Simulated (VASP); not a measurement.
# Ga27As26N (a cell with a defect) in VASP: single point with PBE

Aim: the single point of Ga27As26N (a cell with a defect) with PBE.

All numbers are computed with VASP 6.6.1; they aren't measurements. Logs are shortened: lines on timing, memory, paths and dates and some standing lists are left out, and cuts for length are marked.

## (1) The cell of the first run

The cell holds a defect, 54 atoms: a = 11.993 Å, b = 11.993 Å, c = 11.993 Å, α = 60.00°, β = 60.00°, γ = 60.00°.

## (2) Single point, PBE

The input, INCAR:

```
PREC     = Accurate       # precision mode
ENCUT    = 520            # plane-wave cutoff, eV
EDIFF    = 1E-7           # SCF threshold, eV
ISMEAR   = -1             # smearing method
SIGMA    = 0.01           # smearing width, eV
LREAL    = Auto         
LASPH    = True           # aspherical terms in the spheres
NELM     = 100            # most SCF steps
ALGO     = Normal         # electronic algorithm
ISIF     = 2              # what is computed and relaxed
LWAVE    = False          # write WAVECAR
LCHARG   = False          # write CHGCAR
GGA      = PE             # functional
NBANDS   = 276            # bands
LUSENCCL = False
```

The input, KPOINTS:

```
regular mesh
0
Gamma
  2 2 2
```

The input, POSCAR:

```
Ga27As26N
1.0
    0.0000000000      8.4805500000      8.4805500000
    8.4805500000      0.0000000000      8.4805500000
    8.4805500000      8.4805500000      0.0000000000
Ga N As
27 1 26
Direct
    0.0122997270      0.0122997270      0.0122997270
    0.0122997270      0.0122997270      0.2964341523
   -0.0000602411     -0.0000602411      0.6667269078
    0.0122997270      0.2964341523      0.0122997270
    0.0015321987      0.3325668731      0.3325668731
    0.0015321987      0.3325668731      0.6666673885
   -0.0000602411      0.6667269078     -0.0000602411
    0.0015321987      0.6666673885      0.3325668731
   -0.0000602411      0.6667269078      0.6667269078
    0.2964341523      0.0122997270      0.0122997270
    0.3325668731      0.0015321987      0.3325668731
    0.3325668731      0.0015321987      0.6666673885
    0.3325668731      0.3325668731      0.0015321987
    0.3333333333      0.3333333333      0.3333333333
    0.3325668731      0.3325668731      0.6666673885
    0.3325668731      0.6666673885      0.0015321987
    0.3325668731      0.6666673885      0.3325668731
    0.3345415556      0.6662639259      0.6662639259
    0.6667269078     -0.0000602411     -0.0000602411
    0.6666673885      0.0015321987      0.3325668731
    0.6667269078     -0.0000602411      0.6667269078
    0.6666673885      0.3325668731      0.0015321987
    0.6666673885      0.3325668731      0.3325668731
    0.6662639259      0.3345415556      0.6662639259
    0.6667269078      0.6667269078     -0.0000602411
    0.6662639259      0.6662639259      0.3345415556
    0.6662639259      0.6662639259      0.6662639259
    0.0833333333      0.0833333333      0.0833333333
    0.0826993058      0.0826993058      0.4110731839
    0.0826993058      0.0826993058      0.7568615378
    0.0826993058      0.4110731839      0.0826993058
    0.0834105872      0.4166409154      0.4166409154
    0.0826993058      0.4110731839      0.7568615378
    0.0826993058      0.7568615378      0.0826993058
    0.0826993058      0.7568615378      0.4110731839
    0.0841333568      0.7497333255      0.7497333255
    0.4110731839      0.0826993058      0.0826993058
    0.4166409154      0.0834105872      0.4166409154
    0.4110731839      0.0826993058      0.7568615378
    0.4166409154      0.4166409154      0.0834105872
    0.4166409154      0.4166409154      0.4166409154
    0.4161003918      0.4161003918      0.7505662749
    0.4110731839      0.7568615378      0.0826993058
    0.4161003918      0.7505662749      0.4161003918
    0.4161003918      0.7505662749      0.7505662749
    0.7568615378      0.0826993058      0.0826993058
    0.7568615378      0.0826993058      0.4110731839
    0.7497333255      0.0841333568      0.7497333255
    0.7568615378      0.4110731839      0.0826993058
    0.7505662749      0.4161003918      0.4161003918
    0.7505662749      0.4161003918      0.7505662749
    0.7497333255      0.7497333255      0.0841333568
    0.7505662749      0.7505662749      0.4161003918
    0.7497333255      0.7497333255      0.7497333255
```

Potentials or basis: VASP PAW PBE potentials, release 64 (Ga_d, N, As).

The run is started by

```sh
cat potpaw_PBE.64/Ga_d/POTCAR potpaw_PBE.64/N/POTCAR potpaw_PBE.64/As/POTCAR > POTCAR
mpirun -np 1 vasp_std > vasp.out
```

OUTCAR:

```text
PREC = Accurate
   ENCUT = 520
   EDIFF = 1E-7
   ISMEAR = -1
   LREAL = Auto
   LASPH = True
   NELM = 100
   ISIF = 2
   GGA = PE

 ion  position               nearest neighbor table
   1  0.012  0.012  0.012-  28 2.09  30 2.52  34 2.52  46 2.52
   2  0.012  0.012  0.296-  28 2.09  29 2.52  35 2.52  47 2.52
   3  1.000  1.000  0.667-  36 2.45  48 2.45  30 2.50  29 2.50
   4  0.012  0.296  0.012-  28 2.09  31 2.52  33 2.52  49 2.52
   5  0.002  0.333  0.333-  29 2.45  31 2.45  32 2.45  50 2.46
   6  0.002  0.333  0.667-  33 2.45  30 2.45  32 2.45  51 2.46
[... 46 lines left out ...]
  53  0.751  0.751  0.416-  27 2.45  26 2.45   8 2.46  20 2.46
  54  0.750  0.750  0.750-   9 2.45  21 2.45  25 2.45  27 2.45

  LATTYP: Found a face centered cubic cell.
 ALAT       =    16.9611000000

  Lattice vectors:

 A1 = (   0.0000000000,   8.4805500000,   8.4805500000)
 A2 = (   8.4805500000,   0.0000000000,   8.4805500000)
 A3 = (   8.4805500000,   8.4805500000,   0.0000000000)

Analysis of symmetry for initial positions (statically):
=====================================================================
 Subroutine PRICEL returns:
 Original cell was already a primitive cell.

 Routine SETGRP: Setting up the symmetry group for a
 face centered cubic supercell.

 Subroutine GETGRP returns: Found 24 space group operations
 (whereof  6 operations were pure point group operations)
 out of a pool of 48 trial point group operations.

The static configuration has the point symmetry C_3v.
 The point group associated with its full space group is T_d .

Analysis of symmetry for dynamics (positions and initial velocities):
=====================================================================
 Subroutine PRICEL returns:
 Original cell was already a primitive cell.

 Routine SETGRP: Setting up the symmetry group for a
 face centered cubic supercell.

 Subroutine GETGRP returns: Found 24 space group operations
 (whereof  6 operations were pure point group operations)
 out of a pool of 48 trial point group operations.

The dynamic configuration has the point symmetry C_3v.
 The point group associated with its full space group is T_d .

 Subroutine INISYM returns: Found 24 space group operations
 (whereof  6 operations are pure point group operations),
 and found     1 'primitive' translations

----------------------------------------------------------------------------------------

                                     Primitive cell

  volume of cell :    1219.8377

  direct lattice vectors                    reciprocal lattice vectors
     0.000000000  8.480550000  8.480550000    -0.058958440  0.058958440  0.058958440
     8.480550000  0.000000000  8.480550000     0.058958440 -0.058958440  0.058958440
     8.480550000  8.480550000  0.000000000     0.058958440  0.058958440 -0.058958440

  length of vectors
    11.993308826 11.993308826 11.993308826     0.102119014  0.102119014  0.102119014

  position of ions in fractional coordinates (direct lattice)
     0.012299727  0.012299727  0.012299727
     0.012299727  0.012299727  0.296434152
     0.999939759  0.999939759  0.666726908
     0.012299727  0.296434152  0.012299727
     0.001532199  0.332566873  0.332566873
     0.001532199  0.332566873  0.666667389
[... 46 lines left out ...]
     0.750566275  0.750566275  0.416100392
     0.749733326  0.749733326  0.749733326

  ion indices of the primitive-cell ions
   primitive index   ion index
                 1           1
                 2           2
                 3           3
                 4           4
                 5           5
                 6           6
[... 46 lines left out ...]
                53          53
                54          54

----------------------------------------------------------------------------------------

 KPOINTS: regular mesh

Automatic generation of k-mesh.
 Grid dimensions read from file:
 generate k-points for:    2    2    2

 Generating k-lattice:

  Cartesian coordinates                     Fractional coordinates (reciprocal lattice)
    -0.029479220  0.029479220  0.029479220     0.500000000  0.000000000  0.000000000
     0.029479220 -0.029479220  0.029479220     0.000000000  0.500000000  0.000000000
     0.029479220  0.029479220 -0.029479220     0.000000000  0.000000000  0.500000000

  Length of vectors
     0.051059507  0.051059507  0.051059507

  Shift w.r.t. Gamma in fractional coordinates (k-lattice)
     0.000000000  0.000000000  0.000000000

 Subroutine IBZKPT returns following result:
 ===========================================

 Found      3 irreducible k-points:

 Following reciprocal coordinates:
            Coordinates               Weight
  0.000000  0.000000  0.000000      1.000000
  0.500000  0.000000  0.000000      4.000000
  0.500000  0.500000  0.000000      3.000000
   k-points           NKPTS =      3   k-points in BZ     NKDIM =      3   number of bands    NBANDS=    276
   number of dos      NEDOS =    301   number of ions     NIONS =     54
   total plane-waves  NPLWV = 729000
   dimension x,y,z NGX =    90 NGY =   90 NGZ =   90
   dimension x,y,z NGXF=   180 NGYF=  180 NGZF=  180
   ions per type =              27   1  26
   NGX,Y,Z   is equivalent  to a cutoff of  12.48, 12.48, 12.48 a.u.
   NGXF,Y,Z  is equivalent  to a cutoff of  24.95, 24.95, 24.95 a.u.
 SYSTEM =  unknown system
   PREC   = accura    normal or accurate (medium, high low for compatibility)
   ISTART =      0    job   : 0-new  1-cont  2-samecut
   ICHARG =      2    charge: 1-file 2-atom 10-const
   ISPIN  =      1    spin polarized calculation?
   LNONCOLLINEAR =      F non collinear calculations
   LSORBIT =      F    spin-orbit coupling
   LASPH  =      T    aspherical Exc in radial PAW
   ENCUT  =  520.0 eV  38.22 Ry    6.18 a.u.  22.30 22.30 22.30*2*pi/ulx,y,z
   NELM   =    100;   NELMIN=  2; NELMDL= -5     # of ELM steps
   EDIFF  = 0.1E-06   stopping-criterion for ELM
   LREAL  =      T    real-space projection
   EDIFFG = 0.1E-05   stopping-criterion for IOM
   NSW    =      0    number of steps for IOM
   IBRION =     -1    ionic relax: 0-MD 1-quasi-New 2-CG
   NFREE  =      0    steps in history (QN), initial steepest desc. (CG)
   ISIF   =      2    stress and relaxation
   ISYM   =      2    0-nonsym 1-usesym 2-fastsym
   POTIM  = 0.5000    time-step for ionic-motion
   TEBEG  =    0.0;   TEEND  =   0.0 temperature during run
   PSTRESS=    0.0 pullay stress
   NELECT =     486.0000    total number of electrons
   NUPDOWN=      -1.0000    fix difference up-down
   EMIN   =  10.00;   EMAX   =-10.00  energy-range for DOS
   EFERMI =   0.00;   METHOD = LEGACY
   ISMEAR =    -1;   SIGMA  =   0.01  broadening in eV -4-tet -1-fermi 0-gaus
   EFERMI_NEDOS =   21; number of points for ismear=-14 and -15
   IALGO  =     38    algorithm
   IMIX   =      4    mixing-type and parameters
     AMIX     =   0.40;   BMIX     =  1.00
     AMIX_MAG =   1.60;   BMIX_MAG =  1.00
  volume/ion in A,a.u.               =      22.59       152.44
  Fermi-wavevector in a.u.,A,eV,Ry     =   1.204628  2.276417 19.743799  1.451128
  Thomas-Fermi vector in A             =   2.340347
   LORBIT       =      0    0 simple, 1 ext, 2 COOP (PROOUT), +10 PAW based schemes
   GGA     = PE    functional components
   LHFCALC =     F    Hartree Fock is set to
   AEXX    =    0.0000 exact exchange contribution
   IVDW    =     0    specifies the selected vdW correction
   LEPSILON=     F    determine dielectric tensor
   LRPA    =     F    only Hartree local field effects (RPA)
 non-spin polarized calculation
  energy-cutoff  :      520.00
  volume of cell :     1219.84
 maximum number of plane-waves:     32916
 NGX is ok and might be reduce to    90

 number of electron     485.9999940 magnetization

 Free energy of the ion-electron system (eV)
  ---------------------------------------------------
  ext. energy  EPLUGINS =         0.00000000
  ---------------------------------------------------
  free energy    TOTEN  =      -224.87186963 eV

  energy without entropy =     -224.86709577  energy(sigma->0) =     -224.86948270

 E-fermi :   3.8331     XC(G=0):  -9.5530

 val. band max:        3.8261636521   @ k =   0.0000   0.0000   0.0000
 cond. band min:       4.5109648158   @ k =   0.5000   0.0000   0.0000
 fundamental gap:      0.6848011637
 Fermi energy:         3.8330946350

 k-point     1 :       0.0000    0.0000    0.0000
  band No.  band energies     occupation
      1     -12.0174      2.00000
      2     -11.1764      2.00000
      3     -11.1764      2.00000
      4     -11.1748      2.00000
      5     -11.1748      2.00000
      6     -11.1748      2.00000
[... 247 lines left out ...]
    254       5.3999      0.00000
    255       5.4654      0.00000

 k-point     2 :       0.5000    0.0000    0.0000
  band No.  band energies     occupation
      1     -12.0174      2.00000
      2     -11.1767      2.00000
      3     -11.1767      2.00000
      4     -11.1746      2.00000
      5     -11.1746      2.00000
      6     -11.1746      2.00000
[... 247 lines left out ...]
    254       6.0643      0.00000
    255       6.1860      0.00000

 k-point     3 :       0.5000    0.5000    0.0000
  band No.  band energies     occupation
      1     -12.0174      2.00000
      2     -11.1768      2.00000
      3     -11.1767      2.00000
      4     -11.1747      2.00000
      5     -11.1747      2.00000
      6     -11.1744      2.00000
[... 247 lines left out ...]
    254       6.3057      0.00000
    255       6.3304      0.00000
 [bands above 255 left out]

------------------------ aborting loop because EDIFF is reached ----------------------------------------

  FORCE on cell =-STRESS in cart. coord.  units (eV):
  Direction    XX          YY          ZZ          XY          YZ          ZX
  --------------------------------------------------------------------------------------
  -------------------------------------------------------------------------------------
  Total       14.7044001     14.7044001     14.7044001      0.0000000      0.0000000     -0.0000000
  in kB       19.3132713     19.3132713     19.3132713      0.0000000      0.0000000     -0.0000000
  external PRESSURE =      19.3132713 kB  Pullay stress =       0.0000000 kB

 VOLUME and BASIS-vectors are now :
 -----------------------------------------------------------------------------
  energy-cutoff  :      520.00
  volume of cell :     1219.84
      direct lattice vectors                 reciprocal lattice vectors
     0.000000000  8.480550000  8.480550000    -0.058958440  0.058958440  0.058958440
     8.480550000  0.000000000  8.480550000     0.058958440 -0.058958440  0.058958440
     8.480550000  8.480550000  0.000000000     0.058958440  0.058958440 -0.058958440

 POSITION                                       TOTAL-FORCE (eV/Angst)
 -----------------------------------------------------------------------------------
      0.20862      0.20862      0.20862        -0.006107     -0.006107     -0.006107
      2.61823      2.61823      0.20862         0.006107      0.006107     -0.006107
     14.13425     14.13425     16.96008        -0.000000     -0.000000      0.005361
      2.61823      0.20862      2.61823         0.006107     -0.006107      0.006107
      5.64070      2.83334      2.83334         0.001181     -0.000410     -0.000410
      8.47406      5.66670      2.83334         0.000410     -0.001181     -0.000410
[... 46 lines left out ...]
      9.89398      9.89398     12.73043         0.000000      0.000000      0.013852
     12.71630     12.71630     12.71630        -0.009388     -0.009388     -0.009388
 -----------------------------------------------------------------------------------
    total drift:                                0.000046      0.000046      0.000047

  FREE ENERGIE OF THE ION-ELECTRON SYSTEM (eV)
  ---------------------------------------------------
  free  energy   TOTEN  =      -224.8718696261 eV

  energy  without entropy=     -224.8670957698  energy(sigma->0) =     -224.86948270
```

Wall time 2.2 min (1 × NVIDIA H100 80GB with 1 thread of Intel Xeon 8481C, shared host); peak memory 2.2 GiB.

What came out:

```
Free energy            : -224.8719 eV
Pressure               : 1.9 GPa
Largest force          : 0.016 eV/Å
Band gap on the k mesh : zero (filled and empty bands touch)
```

Forces in eV/Å, atoms in the order of the input:
```
Ga  -0.006 -0.006 -0.006
Ga   0.006  0.006 -0.006
Ga   0.000  0.000  0.005
Ga   0.006 -0.006  0.006
Ga   0.001  0.000  0.000
Ga   0.000 -0.001  0.000
Ga   0.000  0.005  0.000
Ga   0.000  0.000 -0.001
Ga  -0.005  0.000  0.000
Ga  -0.006  0.006  0.006
Ga   0.000  0.001  0.000
Ga  -0.001  0.000  0.000
Ga   0.000  0.000  0.001
Ga   0.000  0.000  0.000
Ga   0.000  0.000  0.001
Ga  -0.001  0.000  0.000
Ga   0.000  0.001  0.000
Ga  -0.003  0.003  0.003
Ga   0.005  0.000  0.000
Ga   0.000  0.000 -0.001
Ga   0.000 -0.005  0.000
Ga   0.000 -0.001  0.000
Ga   0.001  0.000  0.000
Ga   0.003 -0.003  0.003
Ga   0.000  0.000 -0.005
Ga   0.003  0.003 -0.003
Ga  -0.003 -0.003 -0.003
N    0.000  0.000  0.000
As  -0.002 -0.002 -0.001
As   0.002  0.002 -0.001
As  -0.002 -0.001 -0.002
As   0.003 -0.003 -0.003
As   0.001  0.002 -0.002
As   0.002 -0.001  0.002
As   0.001 -0.002  0.002
As  -0.009  0.009  0.009
As  -0.001 -0.002 -0.002
As  -0.003  0.003 -0.003
As   0.002  0.001 -0.002
As  -0.003 -0.003  0.003
As   0.003  0.003  0.003
As   0.000  0.000 -0.014
As   0.002 -0.002  0.001
As   0.000 -0.014  0.000
As   0.014  0.000  0.000
As  -0.001  0.002  0.002
As  -0.002  0.001  0.002
As   0.009 -0.009  0.009
As  -0.002  0.002  0.001
As  -0.014  0.000  0.000
As   0.000  0.014  0.000
As   0.009  0.009 -0.009
As   0.000  0.000  0.014
As  -0.009 -0.009 -0.009
```

Levels at points of the mesh, in eV from the Fermi level:
| k point | band 240 | band 241 | band 242 | band 243 | band 244 | band 245 | band 246 | band 247 |
| --- | --- | --- | --- | --- | --- | --- | --- | --- |
| (0.00, 0.00, 0.00) | -0.75 | -0.22 | -0.01 | -0.01 | -0.01 | 0.88 | 1.15 | 1.15 |
| (0.50, 0.00, 0.00) | -0.42 | -0.42 | -0.31 | -0.31 | 0.68 | 1.27 | 1.51 | 1.71 |
| (0.50, 0.50, 0.00) | -0.59 | -0.59 | -0.52 | -0.36 | 1.29 | 1.52 | 1.64 | 1.75 |

The gap in the log of VASP goes by the Fermi energy; the results here count the filled bands.